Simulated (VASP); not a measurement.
Crystal: InSbTe3.

```
In Sb Te
1.0
    -2.90107    3.11357    4.84474
     2.90107   -3.11357    4.84474
     2.90107    3.11357   -4.84474
In Sb Te
1 1 3
Direct
  0.00000 0.00000 0.00000
  0.50000 0.50000 0.00000
  0.65047 0.15047 0.50000
  0.34953 0.84953 0.50000
  0.00000 0.50000 0.50000
```

The cell was generated, and may not be a known phase.

| Item | Value |
| --- | --- |
| Program | VASP 6.6.1 |
| Task | relaxation of cell and atoms |
| Functional | PBE |
| Potentials or basis | VASP PAW PBE potentials, release 64 (In_d, Sb, Te) |
| Cutoff | 600 eV |
| k mesh | 10 × 10 × 10 |
| Occupations | gaussian, width 0.1 eV |
| Spin | no spin polarisation |

At the start: pressure -0.1 GPa; volume 35.01 Å³/atom.

Where does the relaxation end?

Over 9 steps the energy falls by 3.0 meV/atom and the volume is 35.09 Å³/atom (+0.2 %); space group Immm (No. 71, to 0.1 Å) before and after.

The path:
```tsv
step	energy change (eV)	largest force (eV/Å)	pressure (GPa)	volume (Å³)
1	0.0000	0.0277	-0.13	175.04
2	-0.0116	0.0919	-0.04	174.32
3	-0.0123	0.1086	0.00	174.10
4	-0.0135	0.0579	0.06	174.06
5	-0.0137	0.0279	0.09	174.03
6	-0.0142	0.0287	0.01	174.60
7	-0.0144	0.0297	-0.09	175.36
8	-0.0147	0.0164	-0.05	175.40
9	-0.0149	0.0007	0.00	175.45
```

Final structure:
```
CELL_PARAMETERS angstrom
-2.92284 3.06310 4.89931
2.92284 -3.06310 4.89931
2.92284 3.06310 -4.89931
ATOMIC_POSITIONS crystal
In 0.00000 0.00000 0.00000
Sb 0.50000 0.50000 0.00000
Te 0.64768 0.14768 0.50000
Te 0.35232 0.85232 0.50000
Te 0.00000 0.50000 0.50000
```

Cost: the PBE cell relaxation behind this (5 atoms in its input) took 49 min of wall time on 4 MPI ranks of virtual AMD Turin. The command was `mpirun -np 4 vasp_std > vasp.out`. The host was shared with other jobs, which can slow a run.
